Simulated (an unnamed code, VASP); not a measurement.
**Zr in VASP and in the unnamed code**

```
Zr
1.0
     3.20506    0.00000    0.00000
    -1.60253    2.77567    0.00000
     0.00000    0.00000   10.46774
Zr
4
Direct
  0.00000 0.00000 0.00000
  0.00000 0.00000 0.50000
  0.33333 0.66667 0.25000
  0.66667 0.33333 0.75000
```

Alike in both runs: task relaxation of cell and atoms; functional LDA; k mesh 11 × 11 × 3; occupations fermi-dirac, width 0.1 eV; no spin polarisation.

|  | VASP | unnamed code |
| --- | --- | --- |
| version | VASP 6.6.1 | unnamed code |
| potentials or method | VASP PAW LDA potentials, release 64 (Zr_sv), cutoff 600 eV | plane waves (420 eV) with PAW, scalar-relativistic |
| valence electrons in the cell | 48 | 48 |

The unnamed code gave:

| Item | Value |
| --- | --- |
| relaxed volume (Å³/atom) | 21.75 |
| relaxed cell length with the largest relative difference (Å) | 10.277 |

Problem. Estimate VASP's values.

Solution. Relaxed volume (Å³/atom): 21.76; relaxed cell length with the largest relative difference (Å): 10.283.

LDA's correlation is that of Perdew and Zunger in VASP and of Perdew and Wang (1992) in the unnamed code.
